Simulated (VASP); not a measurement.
# Br (Pm-3n) in VASP: notebook, part 2 of 2

VASP 6.6.1. Earlier steps stand in the parts before.

## (3) Relaxation of cell and atoms, PBEsol

Input file INCAR:

```
SYSTEM = Br
PREC = Accurate
ENCUT = 600
EDIFF = 1E-6
ISMEAR = 0
SIGMA = 0.1
LREAL = .False.
LASPH = .True.
NELM = 60
ALGO = Normal
ISIF = 3
LWAVE = .False.
LCHARG = .False.
GGA = PS
IBRION = 2
NSW = 100
EDIFFG = -0.01
```

Input file KPOINTS:

```
Automatic mesh
0
Gamma
  8 8 8
  0 0 0
```

Input file POSCAR:

```
Br
1.0
    5.7648228945      0.0000000000      0.0000000000
    0.0000000000      5.7648228945      0.0000000000
    0.0000000000      0.0000000000      5.7648228945
Br
8
Direct
    0.5000000000      0.5000000000      0.5000000000
    0.0000000000      0.0000000000      0.0000000000
    0.2500000000      0.0000000000      0.5000000000
    0.5000000000      0.2500000000      0.0000000000
    0.5000000000      0.7500000000      0.0000000000
    0.7500000000      0.0000000000      0.5000000000
    0.0000000000      0.5000000000      0.7500000000
    0.0000000000      0.5000000000      0.2500000000
```

Potentials or basis: VASP PAW PBE potentials, release 64 (Br).

Started as:

```bash
cat potpaw_PBE.64/Br/POTCAR > POTCAR
mpirun -np 1 vasp_std > vasp.out
```

OUTCAR:

```text
SYSTEM = Br
   PREC = Accurate
   ENCUT = 600
   EDIFF = 1E-6
   ISMEAR = 0
   LREAL = .False.
   LASPH = .True.
   NELM = 60
   ISIF = 3
   GGA = PS
   IBRION = 2
   NSW = 100
   EDIFFG = -0.01

 ion  position               nearest neighbor table
   1  0.500  0.500  0.500-
   2  0.000  0.000  0.000-
   3  0.250  0.000  0.500-
   4  0.500  0.250  0.000-
   5  0.500  0.750  0.000-
   6  0.750  0.000  0.500-
   7  0.000  0.500  0.750-
   8  0.000  0.500  0.250-

  LATTYP: Found a simple cubic cell.
 ALAT       =     5.7648228945

  Lattice vectors:

 A1 = (   5.7648228945,   0.0000000000,   0.0000000000)
 A2 = (   0.0000000000,   5.7648228945,   0.0000000000)
 A3 = (   0.0000000000,   0.0000000000,   5.7648228945)

Analysis of symmetry for initial positions (statically):
=====================================================================
 Subroutine PRICEL returns:
 Original cell was already a primitive cell.
[... 190 lines left out ...]
 fundamental gap:      0.0004007271
 Fermi energy:         2.4468355061

 k-point     1 :       0.0000    0.0000    0.0000
  band No.  band energies     occupation
      1     -13.5185      2.00000
      2     -12.1445      2.00000
      3     -12.1445      2.00000
      4     -11.8373      2.00000
      5     -11.1213      2.00000
      6     -11.0002      2.00000
[... 853 lines left out ...]
     32       3.6472      0.00000
     33       9.7505      0.00000

 [... further k-points ...]

------------------------ aborting loop because EDIFF is reached ----------------------------------------

  FORCE on cell =-STRESS in cart. coord.  units (eV):
  Direction    XX          YY          ZZ          XY          YZ          ZX
  --------------------------------------------------------------------------------------
  -------------------------------------------------------------------------------------
  Total       -0.0310801     -0.0310801     -0.0310801     -0.0000000      0.0000000      0.0000000
  in kB       -0.2599172     -0.2599172     -0.2599172     -0.0000000      0.0000000      0.0000000
  external PRESSURE =      -0.2599172 kB  Pullay stress =       0.0000000 kB

 VOLUME and BASIS-vectors are now :
 -----------------------------------------------------------------------------
  energy-cutoff  :      600.00
  volume of cell :      191.58
      direct lattice vectors                 reciprocal lattice vectors
     5.764822894  0.000000000  0.000000000     0.173465867  0.000000000  0.000000000
     0.000000000  5.764822894  0.000000000     0.000000000  0.173465867  0.000000000
     0.000000000  0.000000000  5.764822894     0.000000000  0.000000000  0.173465867

 POSITION                                       TOTAL-FORCE (eV/Angst)
 -----------------------------------------------------------------------------------
      2.88241      2.88241      2.88241        -0.000000     -0.000000      0.000000
      0.00000      0.00000      0.00000        -0.000000     -0.000000      0.000000
      1.44121      0.00000      2.88241         0.000000      0.000000     -0.000000
      2.88241      1.44121      0.00000         0.000000     -0.000000     -0.000000
      2.88241      4.32362      0.00000         0.000000     -0.000000      0.000000
      4.32362      0.00000      2.88241        -0.000000      0.000000     -0.000000
      0.00000      2.88241      4.32362         0.000000     -0.000000      0.000000
      0.00000      2.88241      1.44121        -0.000000      0.000000     -0.000000
 -----------------------------------------------------------------------------------
    total drift:                                0.000000     -0.000000      0.000000

  FREE ENERGIE OF THE ION-ELECTRON SYSTEM (eV)
  ---------------------------------------------------
  free  energy   TOTEN  =       -10.9770738681 eV

  energy  without entropy=      -10.9350516955  energy(sigma->0) =      -10.95606278

 reached required accuracy - stopping structural energy minimisation
```

OSZICAR:

```text
N       E                     dE             d eps       ncg     rms          rms(c)
DAV:   1     0.410549872264E+03    0.41055E+03   -0.26986E+04  2310   0.166E+03
DAV:   2     0.191964421836E+02   -0.39135E+03   -0.38786E+03  3192   0.253E+02
DAV:   3    -0.106577270568E+02   -0.29854E+02   -0.29449E+02  2540   0.802E+01
DAV:   4    -0.111516407896E+02   -0.49391E+00   -0.48850E+00  2420   0.114E+01
DAV:   5    -0.111594713777E+02   -0.78306E-02   -0.78259E-02  2546   0.129E+00    0.148E+01
DAV:   6    -0.110154148838E+02    0.14406E+00   -0.12694E-01  2380   0.166E+00    0.904E+00
DAV:   7    -0.109809023351E+02    0.34513E-01   -0.22435E-01  2376   0.207E+00    0.531E-01
DAV:   8    -0.109776556390E+02    0.32467E-02   -0.17535E-02  2377   0.590E-01    0.213E-01
DAV:   9    -0.109770623260E+02    0.59331E-03   -0.16232E-03  2378   0.203E-01    0.887E-02
DAV:  10    -0.109770736937E+02   -0.11368E-04   -0.14781E-04  2377   0.634E-02    0.183E-02
DAV:  11    -0.109770738681E+02   -0.17438E-06   -0.23685E-06  1506   0.805E-03
   1 F= -.10977074E+02 E0= -.10956063E+02  d E =-.109771E+02
```

CONTCAR:

```text
Br
   1.00000000000000
     5.7648228945000000    0.0000000000000000    0.0000000000000000
     0.0000000000000000    5.7648228945000000    0.0000000000000000
     0.0000000000000000    0.0000000000000000    5.7648228945000000
  Br
     8
Direct
     0.5000000000000000    0.5000000000000000    0.5000000000000000
     0.0000000000000000    0.0000000000000000    0.0000000000000000
     0.2500000000000000    0.0000000000000000    0.5000000000000000
     0.5000000000000000    0.2500000000000000    0.0000000000000000
     0.5000000000000000    0.7500000000000000    0.0000000000000000
     0.7500000000000000    0.0000000000000000    0.5000000000000000
     0.0000000000000000    0.5000000000000000    0.7500000000000000
     0.0000000000000000    0.5000000000000000    0.2500000000000000

  0.00000000E+00  0.00000000E+00  0.00000000E+00
  0.00000000E+00  0.00000000E+00  0.00000000E+00
  0.00000000E+00  0.00000000E+00  0.00000000E+00
  0.00000000E+00  0.00000000E+00  0.00000000E+00
  0.00000000E+00  0.00000000E+00  0.00000000E+00
  0.00000000E+00  0.00000000E+00  0.00000000E+00
  0.00000000E+00  0.00000000E+00  0.00000000E+00
  0.00000000E+00  0.00000000E+00  0.00000000E+00
```

Run time: 2.3 min. Hardware: 1 thread of Intel Xeon Platinum 8488C (Sapphire Rapids), shared host; peak memory 0.43 GiB.

Results:

* Free energy: -10.9771 eV
* Pressure after relaxing: 0.0 GPa
* Band gap on the k mesh: zero (bands 28 and 29 overlap by 1.04 eV)

Final structure:
```
Br
1.0
     5.76482    0.00000    0.00000
     0.00000    5.76482    0.00000
     0.00000    0.00000    5.76482
Br
8
Direct
  0.50000 0.50000 0.50000
  0.00000 0.00000 0.00000
  0.25000 0.00000 0.50000
  0.50000 0.25000 0.00000
  0.50000 0.75000 0.00000
  0.75000 0.00000 0.50000
  0.00000 0.50000 0.75000
  0.00000 0.50000 0.25000
```

Levels at points of the mesh, in eV from the Fermi level:
```csv
k point,band 26,band 27,band 28,band 29,band 30,band 31
"(0.00, 0.00, 0.00)",-0.40,0.27,0.27,0.27,1.72,1.72
"(0.50, 0.00, 0.00)",-0.58,0.28,0.28,0.44,0.44,1.62
"(0.50, 0.50, 0.00)",-0.50,-0.48,-0.36,-0.31,0.43,0.43
"(0.50, 0.50, 0.50)",-1.11,-0.73,-0.73,-0.73,-0.73,-0.73
```

Caveat: the relaxation stopped at its first step, so nothing moved; the PAW data sets were made with another functional, which shifts forces and pressure a little.
